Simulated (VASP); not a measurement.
A run of VASP 6.6.1 is set up as follows.

File INCAR:

```
SYSTEM = Pt
  ALGO = Normal
  EDIFF = 1E-6
  ENCUT = 500
  GGA_COMPAT = .False.
  ISIF = 2
  ISMEAR = -1
  LASPH = .True.
  LCHARG = .True.
  LELF = .True.
  LREAL = .False.
  LVHAR = .True.
  LWAVE = .False.
  NBANDS = 11
  NELM = 120
  PREC = Accurate
  SIGMA = 0.15
```

The input KPOINTS:

```
k-points
0
Gamma
  15 15 15
  0 0 0
```

Contents of POSCAR:

```
Pt
1.0
   -0.0392180000      1.9412910000      1.9412910000
    1.9412910000     -0.0392180000      1.9412910000
    1.9412910000      1.9412910000     -0.0392180000
Pt
1
Direct
    0.0000000000      0.0000000000      0.0000000000
```

Potentials or basis: VASP PAW LDA potentials, release 64 (Pt).

Command:

```sh
$ cat potpaw_LDA.64/Pt/POTCAR > POTCAR
$ mpirun -np 1 vasp_std > vasp.out
```

(1) Estimate the pressure.

(2) Predict the band gap on the k mesh.

Results:

(1) -4.4 GPa.

(2) zero (bands 5 and 6 overlap by 2.28 eV).

Caveat: the cell stands under tension; spin-orbit coupling is left out, which moves the levels of the heavy elements.

Run time: the LDA single point behind this took 36 s on one MPI rank of Intel Xeon 8481C. The host was shared with other jobs.
